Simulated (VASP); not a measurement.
# MoS2 (R-3m) in VASP: notebook

Runs on MoS2. Level: LDA. Tasks: single point.

All numbers are computed with VASP 6.6.1; they aren't measurements. Logs are shortened: lines on timing, memory, paths and dates and some standing lists are left out, and cuts for length are marked.

### 1 The cell of the first run

Symmetry: R-3m, No. 166, trigonal system. The conventional cell has a = 3.253 Å, b = 3.253 Å, c = 18.822 Å, α = 90.00°, β = 90.00°, γ = 120.00°. Mo (site symmetry -3m) has 6 S at 2.45 Å and 6 Mo at 3.25 Å within 3.3 Å. S (site symmetry 3m) has 3 Mo at 2.45 Å and 6 S at 3.25 Å within 3.3 Å.

### 2 Single point, LDA

The input, INCAR:

```
ALGO = Normal
EDIFF = 1E-6
ENCUT = 520
GGA = CA
ISIF = 2
ISMEAR = -1
LASPH = True
LCHARG = False
LREAL = False
LWAVE = False
NBANDS = 20
NELM = 60
PREC = Accurate
SIGMA = 0.1
```

The input, KPOINTS:

```
k-points
0
Gamma
  11 11 11
```

The input, POSCAR:

```
MoS2
1.0
    1.6267001181      0.9391759031      6.2738986704
   -1.6267001181      0.9391759031      6.2738986704
    0.0000000000     -1.8783518062      6.2738986704
Mo S
1 2
Direct
    0.0000000000      0.0000000000      0.0000000000
    0.7500000000      0.7500000000      0.7500000000
    0.2500000000      0.2500000000      0.2500000000
```

Potentials or basis: VASP PAW LDA potentials, release 64 (Mo_sv, S).

The run is started by

```sh
$ cat potpaw_LDA.64/Mo_sv/POTCAR potpaw_LDA.64/S/POTCAR > POTCAR
$ mpirun -np 1 vasp_std > vasp.out
```

OUTCAR:

```text
EDIFF = 1E-6
   ENCUT = 520
   GGA = CA
   ISIF = 2
   ISMEAR = -1
   LASPH = True
   LREAL = False
   NELM = 60
   PREC = Accurate

 ion  position               nearest neighbor table
   1  0.000  0.000  0.000-   2 2.45   2 2.45   3 2.45   3 2.45   2 2.45   3 2.45
   2  0.750  0.750  0.750-   1 2.45   1 2.45   1 2.45
   3  0.250  0.250  0.250-   1 2.45   1 2.45   1 2.45

  LATTYP: Found a trigonal (rhomboedric) cell.
 ALAT       =     6.5490464327
 COS(alpha) =     0.8766074458

  Lattice vectors:

 A1 = (   1.6267001181,   0.9391759031,   6.2738986704)
 A2 = (  -1.6267001181,   0.9391759031,   6.2738986704)
 A3 = (   0.0000000000,  -1.8783518062,   6.2738986704)

Analysis of symmetry for initial positions (statically):
=====================================================================
 Subroutine PRICEL returns:
 Original cell was already a primitive cell.

 Routine SETGRP: Setting up the symmetry group for a
 trigonal (rhombohedral) supercell.

 Subroutine GETGRP returns: Found 12 space group operations
 (whereof 12 operations were pure point group operations)
 out of a pool of 12 trial point group operations.

The static configuration has the point symmetry D_3d.

Analysis of symmetry for dynamics (positions and initial velocities):
=====================================================================
 Subroutine PRICEL returns:
 Original cell was already a primitive cell.

 Routine SETGRP: Setting up the symmetry group for a
 trigonal (rhombohedral) supercell.

 Subroutine GETGRP returns: Found 12 space group operations
 (whereof 12 operations were pure point group operations)
 out of a pool of 12 trial point group operations.

The dynamic configuration has the point symmetry D_3d.

 Subroutine INISYM returns: Found 12 space group operations
 (whereof 12 operations are pure point group operations),
 and found     1 'primitive' translations

----------------------------------------------------------------------------------------

                                     Primitive cell

  volume of cell :      57.5100

  direct lattice vectors                    reciprocal lattice vectors
     1.626700118  0.939175903  6.273898670     0.307370728  0.177460544  0.053130175
    -1.626700118  0.939175903  6.273898670    -0.307370728  0.177460544  0.053130175
     0.000000000 -1.878351806  6.273898670     0.000000000 -0.354921088  0.053130175

  length of vectors
     6.549046433  6.549046433  6.549046498     0.358875779  0.358875779  0.358875736

  position of ions in fractional coordinates (direct lattice)
     0.000000000  0.000000000  0.000000000
     0.750000000  0.750000000  0.750000000
     0.250000000  0.250000000  0.250000000

  ion indices of the primitive-cell ions
   primitive index   ion index
                 1           1
                 2           2
                 3           3

----------------------------------------------------------------------------------------

 KPOINTS: k-points

Automatic generation of k-mesh.
 Grid dimensions read from file:
 generate k-points for:   11   11   11

 Generating k-lattice:

  Cartesian coordinates                     Fractional coordinates (reciprocal lattice)
     0.027942793  0.016132777  0.004830016     0.090909091 -0.000000000  0.000000000
    -0.027942793  0.016132777  0.004830016    -0.000000000  0.090909091  0.000000000
     0.000000000 -0.032265553  0.004830016     0.000000000  0.000000000  0.090909091

  Length of vectors
     0.032625071  0.032625071  0.032625067

  Shift w.r.t. Gamma in fractional coordinates (k-lattice)
     0.000000000  0.000000000  0.000000000

 Subroutine IBZKPT returns following result:
 ===========================================

 Found    146 irreducible k-points:

 Following reciprocal coordinates:
            Coordinates               Weight
  0.000000  0.000000  0.000000      1.000000
  0.090909 -0.000000 -0.000000      6.000000
  0.181818 -0.000000 -0.000000      6.000000
  0.272727 -0.000000 -0.000000      6.000000
  0.363636  0.000000 -0.000000      6.000000
  0.454545  0.000000 -0.000000      6.000000
[... 16 lines left out ...]
 -0.272727  0.181818  0.000000     12.000000
 -0.181818  0.181818  0.000000      6.000000
 [... further k-points ...]
   k-points           NKPTS =    146   k-points in BZ     NKDIM =    146   number of bands    NBANDS=     20
   number of dos      NEDOS =    301   number of ions     NIONS =      3
   total plane-waves  NPLWV = 125000
   dimension x,y,z NGX =    50 NGY =   50 NGZ =   50
   dimension x,y,z NGXF=   100 NGYF=  100 NGZF=  100
   ions per type =               1   2
   NGX,Y,Z   is equivalent  to a cutoff of  12.69, 12.69, 12.69 a.u.
   NGXF,Y,Z  is equivalent  to a cutoff of  25.38, 25.38, 25.38 a.u.
 SYSTEM =  unknown system
   PREC   = accura    normal or accurate (medium, high low for compatibility)
   ISTART =      0    job   : 0-new  1-cont  2-samecut
   ICHARG =      2    charge: 1-file 2-atom 10-const
   ISPIN  =      1    spin polarized calculation?
   LNONCOLLINEAR =      F non collinear calculations
   LSORBIT =      F    spin-orbit coupling
   LASPH  =      T    aspherical Exc in radial PAW
   ENCUT  =  520.0 eV  38.22 Ry    6.18 a.u.  12.18 12.18 12.18*2*pi/ulx,y,z
   NELM   =     60;   NELMIN=  2; NELMDL= -5     # of ELM steps
   EDIFF  = 0.1E-05   stopping-criterion for ELM
   LREAL  =      F    real-space projection
   EDIFFG = 0.1E-04   stopping-criterion for IOM
   NSW    =      0    number of steps for IOM
   IBRION =     -1    ionic relax: 0-MD 1-quasi-New 2-CG
   NFREE  =      0    steps in history (QN), initial steepest desc. (CG)
   ISIF   =      2    stress and relaxation
   ISYM   =      2    0-nonsym 1-usesym 2-fastsym
   POTIM  = 0.5000    time-step for ionic-motion
   TEBEG  =    0.0;   TEEND  =   0.0 temperature during run
   PSTRESS=    0.0 pullay stress
   NELECT =      26.0000    total number of electrons
   NUPDOWN=      -1.0000    fix difference up-down
   EMIN   =  10.00;   EMAX   =-10.00  energy-range for DOS
   EFERMI =   0.00;   METHOD = LEGACY
   ISMEAR =    -1;   SIGMA  =   0.10  broadening in eV -4-tet -1-fermi 0-gaus
   EFERMI_NEDOS =   21; number of points for ismear=-14 and -15
   IALGO  =     38    algorithm
   IMIX   =      4    mixing-type and parameters
     AMIX     =   0.40;   BMIX     =  1.00
     AMIX_MAG =   1.60;   BMIX_MAG =  1.00
  volume/ion in A,a.u.               =      19.17       129.37
  Fermi-wavevector in a.u.,A,eV,Ry     =   1.256468  2.374381 21.479690  1.578713
  Thomas-Fermi vector in A             =   2.390175
   LORBIT       =      0    0 simple, 1 ext, 2 COOP (PROOUT), +10 PAW based schemes
   GGA     = CA    functional components
   LHFCALC =     F    Hartree Fock is set to
   AEXX    =    0.0000 exact exchange contribution
   IVDW    =     0    specifies the selected vdW correction
   LEPSILON=     F    determine dielectric tensor
   LRPA    =     F    only Hartree local field effects (RPA)
 non-spin polarized calculation
  energy-cutoff  :      520.00
  volume of cell :       57.51
 maximum number of plane-waves:      1569
 NGX is ok and might be reduce to    50

 number of electron      26.0000001 magnetization

 Free energy of the ion-electron system (eV)
  ---------------------------------------------------
  ext. energy  EPLUGINS =         0.00000000
  ---------------------------------------------------
  free energy    TOTEN  =       -23.50781115 eV

  energy without entropy =      -23.46161110  energy(sigma->0) =      -23.48471113

 E-fermi :   6.6064     XC(G=0): -10.7639

 val. band max:        6.5814365668   @ k =  -0.4545   0.3636   0.1818
 cond. band min:       6.6117810429   @ k =   0.1818   0.0909   0.0909
 fundamental gap:      0.0303444761
 Fermi energy:         6.6063751532

 k-point     1 :       0.0000    0.0000    0.0000
  band No.  band energies     occupation
      1     -54.8187      2.00000
      2     -29.0272      2.00000
      3     -29.0039      2.00000
      4     -29.0039      2.00000
      5      -7.9688      2.00000
      6      -6.5457      2.00000
[... 12 lines left out ...]
     19      12.6318      0.00000
     20      16.1304      0.00000

 k-point     2 :       0.0909   -0.0000   -0.0000
  band No.  band energies     occupation
      1     -54.8164      2.00000
      2     -29.0281      2.00000
      3     -29.0225      2.00000
      4     -29.0095      2.00000
      5      -7.8473      2.00000
      6      -6.5209      2.00000
[... 12 lines left out ...]
     19      13.2539      0.00000
     20      15.6779      0.00000

 k-point     3 :       0.1818   -0.0000   -0.0000
  band No.  band energies     occupation
      1     -54.8103      2.00000
      2     -29.0925      2.00000
      3     -29.0244      2.00000
      4     -29.0101      2.00000
      5      -7.5057      2.00000
      6      -6.4476      2.00000
[... 12 lines left out ...]
     19      13.9974      0.00000
     20      15.5901      0.00000

 k-point     4 :       0.2727   -0.0000   -0.0000
  band No.  band energies     occupation
      1     -54.8023      2.00000
      2     -29.1759      2.00000
      3     -29.0439      2.00000
      4     -28.9937      2.00000
      5      -7.0282      2.00000
      6      -6.3177      2.00000
[... 12 lines left out ...]
     19      13.9661      0.00000
     20      15.4096      0.00000

 k-point     5 :       0.3636    0.0000   -0.0000
  band No.  band energies     occupation
      1     -54.7950      2.00000
      2     -29.2515      2.00000
      3     -29.0617      2.00000
      4     -28.9786      2.00000
      5      -6.6257      2.00000
      6      -6.0646      2.00000
[... 12 lines left out ...]
     19      13.6145      0.00000
     20      14.6047      0.00000
[... 353 lines left out ...]
      6      -5.7979      2.00000
[... 12 lines left out ...]
     19      13.9316      0.00000
     20      14.8942      0.00000

 k-point    22 :      -0.3636    0.1818    0.0000
  band No.  band energies     occupation
      1     -54.7886      2.00000
      2     -29.2687      2.00000
      3     -29.1263      2.00000
      4     -28.9655      2.00000
      5      -6.2350      2.00000
      6      -5.8237      2.00000
[... 12 lines left out ...]
     19      14.0248      0.00000
     20      15.0747      0.00000

 k-point    23 :      -0.2727    0.1818    0.0000
  band No.  band energies     occupation
      1     -54.7923      2.00000
      2     -29.2426      2.00000
      3     -29.1058      2.00000
      4     -28.9730      2.00000
      5      -6.3450      2.00000
      6      -6.1096      2.00000
[... 12 lines left out ...]
     19      14.3396      0.00000
     20      14.8930      0.00000

 k-point    24 :      -0.1818    0.1818    0.0000
  band No.  band energies     occupation
      1     -54.7985      2.00000
      2     -29.1963      2.00000
      3     -29.0733      2.00000
      4     -28.9857      2.00000
      5      -6.7540      2.00000
      6      -6.2755      2.00000
[... 12 lines left out ...]
     19      14.9027      0.00000
     20      15.1964      0.00000

 [... further k-points ...]

------------------------ aborting loop because EDIFF is reached ----------------------------------------

  FORCE on cell =-STRESS in cart. coord.  units (eV):
  Direction    XX          YY          ZZ          XY          YZ          ZX
  --------------------------------------------------------------------------------------
  -------------------------------------------------------------------------------------
  Total       -3.7766322     -3.7766335     -2.8334636      0.0000000      0.0000000      0.0000000
  in kB     -105.2136501   -105.2136841    -78.9378010      0.0000000      0.0000000      0.0000000
  external PRESSURE =     -96.4550451 kB  Pullay stress =       0.0000000 kB

 VOLUME and BASIS-vectors are now :
 -----------------------------------------------------------------------------
  energy-cutoff  :      520.00
  volume of cell :       57.51
      direct lattice vectors                 reciprocal lattice vectors
     1.626700118  0.939175903  6.273898670     0.307370728  0.177460544  0.053130175
    -1.626700118  0.939175903  6.273898670    -0.307370728  0.177460544  0.053130175
     0.000000000 -1.878351806  6.273898670     0.000000000 -0.354921088  0.053130175

 POSITION                                       TOTAL-FORCE (eV/Angst)
 -----------------------------------------------------------------------------------
      0.00000      0.00000      0.00000         0.000000     -0.000000      0.000000
      0.00000      0.00000     14.11627         0.000000     -0.000000     -0.628973
      0.00000      0.00000      4.70542         0.000000      0.000000      0.628973
 -----------------------------------------------------------------------------------
    total drift:                               -0.000000     -0.000000     -0.000000

  FREE ENERGIE OF THE ION-ELECTRON SYSTEM (eV)
  ---------------------------------------------------
  free  energy   TOTEN  =       -23.5078111521 eV

  energy  without entropy=      -23.4616111016  energy(sigma->0) =      -23.48471113
```

It took 11 min on 1 thread of AMD EPYC 7R43 (Zen 3), shared host; peak memory 0.33 GiB.

Results:

* Free energy: -23.5078 eV
* Pressure: -9.6 GPa
* Largest force: 0.629 eV/Å
* Band gap on the k mesh: zero (bands 13 and 14 overlap by 0.56 eV)

Forces on the atoms (eV/Å):
```
Mo   0.000  0.000  0.000
S    0.000  0.000 -0.629
S    0.000  0.000  0.629
```

Stress tensor (GPa, compression positive):
```
-10.52   0.00   0.00
  0.00 -10.52   0.00
  0.00   0.00  -7.89
```

Caveat: the cell stands under tension.

[end of part 1 of 2]

The gap in the log of VASP goes by the Fermi energy; the results here count the filled bands.